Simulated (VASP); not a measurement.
# Mg2CdS3 (P6/mmm) in VASP: notebook, part 2 of 2

VASP 6.6.1.

### Step 3. Relaxation of cell and atoms, PBE

This run uses another cell than the first one, of 25.82 Å³/atom.

File INCAR:

```
  PREC = Accurate
  ENCUT = 600
  EDIFF = 1E-7
  ISMEAR = 0
  SIGMA = 0.15
  LREAL = False
  LASPH = True
  NELM = 120
  ALGO = Normal
  ISIF = 3
  LWAVE = False
  LCHARG = False
  GGA = PE
  IBRION = 2
  NSW = 36
  EDIFFG = -0.08
  GGA_COMPAT = False
  NELMIN = 4
```

File KPOINTS:

```
regular mesh
0
Gamma
  3 3 2
```

File POSCAR:

```
Mg2CdS3
1.0
    4.3691130300      0.0000000000      0.0000000000
   -2.1845565200      3.7837628800      0.0000000000
    0.0000000000      0.0000000000      9.3719338400
Mg Cd S
2 1 3
Direct
    0.3333333300      0.6666666700      0.0000000000
    0.6666666700      0.3333333300      0.0000000000
    0.0000000000      0.0000000000      0.5000000000
    0.0000000000      0.0000000000      0.7896457000
    0.0000000000      0.0000000000      0.2103543000
    0.0000000000      0.0000000000      0.0000000000
```

Potentials or basis: VASP PAW PBE potentials, release 64 (Mg, Cd, S).

Run with:

```sh
$ cat potpaw_PBE.64/Mg/POTCAR potpaw_PBE.64/Cd/POTCAR potpaw_PBE.64/S/POTCAR > POTCAR
$ mpirun -np 1 vasp_std > vasp.out
```

OUTCAR:

```text
PREC = Accurate
   ENCUT = 600
   EDIFF = 1E-7
   ISMEAR = 0
   LREAL = False
   LASPH = True
   NELM = 120
   ISIF = 3
   GGA = PE
   IBRION = 2
   NSW = 36
   EDIFFG = -0.08
   NELMIN = 4

 ion  position               nearest neighbor table
   1  0.333  0.667  0.000-   2 2.52   6 2.52   2 2.52   6 2.52   6 2.52   2 2.52   5 3.20   4 3.20
                             4 3.20   5 3.20   4 3.20   5 3.20
   2  0.667  0.333  0.000-   1 2.52   6 2.52   1 2.52   6 2.52   6 2.52   1 2.52   5 3.20   4 3.20
                             5 3.20   4 3.20   5 3.20   4 3.20
   3  0.000  0.000  0.500-   4 2.71   5 2.71
   4  0.000  0.000  0.790-   6 1.97   3 2.71   1 3.20   2 3.20   2 3.20   1 3.20   2 3.20   1 3.20

   5  0.000  0.000  0.210-   6 1.97   3 2.71   1 3.20   2 3.20   2 3.20   1 3.20   2 3.20   1 3.20

   6  0.000  0.000  0.000-   4 1.97   5 1.97   1 2.52   2 2.52   2 2.52   1 2.52   2 2.52   1 2.52

  LATTYP: Found a hexagonal cell.
 ALAT       =     4.3691130300
 C/A-ratio  =     2.1450426610

  Lattice vectors:

 A1 = (   4.3691130300,   0.0000000000,   0.0000000000)
 A2 = (  -2.1845565200,   3.7837628800,   0.0000000000)
 A3 = (   0.0000000000,   0.0000000000,   9.3719338400)

Analysis of symmetry for initial positions (statically):
[... 165 lines left out ...]

------------------------ aborting loop because EDIFF is reached ----------------------------------------

  FORCE on cell =-STRESS in cart. coord.  units (eV):
  Direction    XX          YY          ZZ          XY          YZ          ZX
  --------------------------------------------------------------------------------------
  -------------------------------------------------------------------------------------
  Total        5.9307386      5.9307387     21.0284214     -0.0000000      0.0000000      0.0000000
  in kB       61.3299996     61.3299997    217.4557258     -0.0000001      0.0000000      0.0000000
  external PRESSURE =     113.3719084 kB  Pullay stress =       0.0000000 kB
[... 101 lines left out ...]
  FREE ENERGIE OF THE ION-ELECTRON SYSTEM (eV)
  ---------------------------------------------------
  free  energy   TOTEN  =       -14.1626842178 eV

  energy  without entropy=      -14.1035737860  energy(sigma->0) =      -14.13312900

[... ionic steps 4 to 7 ...]

--------------------------------------- Ionic step        8  -------------------------------------------

 number of electron      34.0000004 magnetization

------------------------ aborting loop because EDIFF is reached ----------------------------------------
[... 75 lines left out ...]
--------------------------------------- Ionic step       10  -------------------------------------------

 number of electron      33.9999996 magnetization

 Free energy of the ion-electron system (eV)
  ---------------------------------------------------
  ext. energy  EPLUGINS =         0.00000000
  ---------------------------------------------------
  free energy    TOTEN  =       -14.88262017 eV

  energy without entropy =      -14.83306770  energy(sigma->0) =      -14.85784393

 E-fermi :   0.2465     XC(G=0):  -7.3583

 val. band max:        0.2052397604   @ k =   0.3333   0.0000   0.5000
 cond. band min:       0.2769106497   @ k =   0.3333   0.3333   0.5000
 fundamental gap:      0.0716708893
 Fermi energy:         0.2464918773

 k-point     1 :       0.0000    0.0000    0.0000
  band No.  band energies     occupation
      1     -13.9542      2.00000
      2     -11.1611      2.00000
      3     -10.7133      2.00000
      4      -7.4095      2.00000
      5      -7.4095      2.00000
      6      -7.3305      2.00000
[... 166 lines left out ...]
  FREE ENERGIE OF THE ION-ELECTRON SYSTEM (eV)
  ---------------------------------------------------
  free  energy   TOTEN  =       -14.8826201706 eV

  energy  without entropy=      -14.8330676980  energy(sigma->0) =      -14.85784393

 reached required accuracy - stopping structural energy minimisation
```

OSZICAR:

```text
N       E                     dE             d eps       ncg     rms          rms(c)
DAV:   1     0.213876460611E+03    0.21388E+03   -0.15383E+04   252   0.151E+03
DAV:   2     0.728906122481E+01   -0.20659E+03   -0.19913E+03   305   0.284E+02
DAV:   3    -0.135448917537E+02   -0.20834E+02   -0.20619E+02   300   0.825E+01
[... 126 lines left out ...]
DAV:   6    -0.148826184512E+02    0.33376E-04   -0.11343E-04   272   0.710E-02    0.304E-02
DAV:   7    -0.148826200480E+02   -0.15969E-05   -0.12538E-05   311   0.196E-02    0.101E-02
DAV:   8    -0.148826204969E+02   -0.44887E-06   -0.10725E-06   304   0.586E-03    0.386E-03
DAV:   9    -0.148826202671E+02    0.22987E-06   -0.11853E-07   182   0.265E-03    0.132E-03
DAV:  10    -0.148826201706E+02    0.96489E-07   -0.42535E-08   141   0.121E-03
  10 F= -.14882620E+02 E0= -.14857844E+02  d E =-.121282E-01
```

CONTCAR:

```text
Mg2CdS3
   1.00000000000000
     4.7876733265063471   -0.0000000005487133    0.0000000000000000
    -2.3938366692073716    4.1462467312120337   -0.0000000000000000
     0.0000000000000000    0.0000000000000000    9.6969511277291751
  Mg              Cd              S
     2     1     3
Direct
     0.3333333300000021    0.6666666699999979    1.0000000000000000
     0.6666666699999979    0.3333333300000021    1.0000000000000000
     0.0000000000000000    0.0000000000000000    0.5000000000000000
     0.0000000000000000    0.0000000000000000    0.7492119321806242
     0.0000000000000000    1.0000000000000000    0.2507880678193760
     0.0000000000000000    0.0000000000000000    1.0000000000000000

  0.00000000E+00  0.00000000E+00  0.00000000E+00
  0.00000000E+00  0.00000000E+00  0.00000000E+00
  0.00000000E+00  0.00000000E+00  0.00000000E+00
  0.00000000E+00  0.00000000E+00  0.00000000E+00
  0.00000000E+00  0.00000000E+00  0.00000000E+00
  0.00000000E+00  0.00000000E+00  0.00000000E+00
```

Wall time 4.8 min (1 thread of Intel Xeon 8481C, shared host); peak memory 0.33 GiB.

What came out:

```
Free energy                           : -14.8826 eV
Relaxed volume                        : 32.08 Å³/atom
Relaxed cell                          : a = 4.788 Å, b = 4.788 Å, c = 9.697 Å, α = 90.00°, β = 90.00°, γ = 120.00°
Space group after relaxing (to 0.1 Å) : P6/mmm (No. 191)
Energy gained by relaxing             : 414.2 meV/atom
Ionic steps                           : 10
Pressure after relaxing               : -0.2 GPa
Band gap on the k mesh                : zero (bands 17 and 18 overlap by 1.64 eV)
```

Forces in eV/Å, atoms in the order of the input:
```
Mg   0.000  0.000  0.000
Mg   0.000  0.000  0.000
Cd   0.000  0.000  0.000
S    0.000  0.000  0.002
S    0.000  0.000 -0.002
S    0.000  0.000  0.000
```

Step by step:
| step | energy change (eV) | largest force (eV/Å) | pressure (GPa) | volume (Å³) |
| --- | --- | --- | --- | --- |
| 1 | 0.0000 | 6.1801 | 11.34 | 154.93 |
| 2 | -1.2858 | 0.0240 | -1.62 | 198.82 |
| 3 | -1.7650 | 0.6230 | 1.24 | 178.40 |
| 4 | -1.7659 | 0.6643 | 1.37 | 177.83 |
| 5 | -2.2497 | 0.8388 | -0.10 | 188.38 |
| 6 | -2.3765 | 0.8332 | -0.87 | 199.40 |
| 7 | -2.3808 | 0.8576 | -0.79 | 197.48 |
| 8 | -2.4581 | 0.4005 | -0.46 | 195.05 |
| 9 | -2.4728 | 0.0255 | -0.11 | 193.45 |
| 10 | -2.4850 | 0.0023 | -0.20 | 192.49 |

Final structure:
```
CELL_PARAMETERS angstrom
4.78767 0.00000 0.00000
-2.39384 4.14625 0.00000
0.00000 0.00000 9.69695
ATOMIC_POSITIONS crystal
Mg 0.33333 0.66667 0.00000
Mg 0.66667 0.33333 0.00000
Cd 0.00000 0.00000 0.50000
S 0.00000 0.00000 0.74921
S 0.00000 0.00000 0.25079
S 0.00000 0.00000 0.00000
```

Levels at points of the mesh, in eV from the Fermi level:
```csv
k point,band 14,band 15,band 16,band 17,band 18,band 19
"(0.00, 0.00, 0.00)",-0.50,-0.50,-0.21,-0.21,1.66,1.66
"(0.00, 0.00, 0.50)",-0.73,-0.73,-0.63,0.06,0.06,1.66
```

Caveat: the k points lie up to 0.51 Å⁻¹ apart in the final cell, too coarse for converged energies and pressures of a metal; the volume moved by over 15 % at a fixed basis, so the end points are rough.

The gap in the log of VASP goes by the Fermi energy; the results here count the filled bands.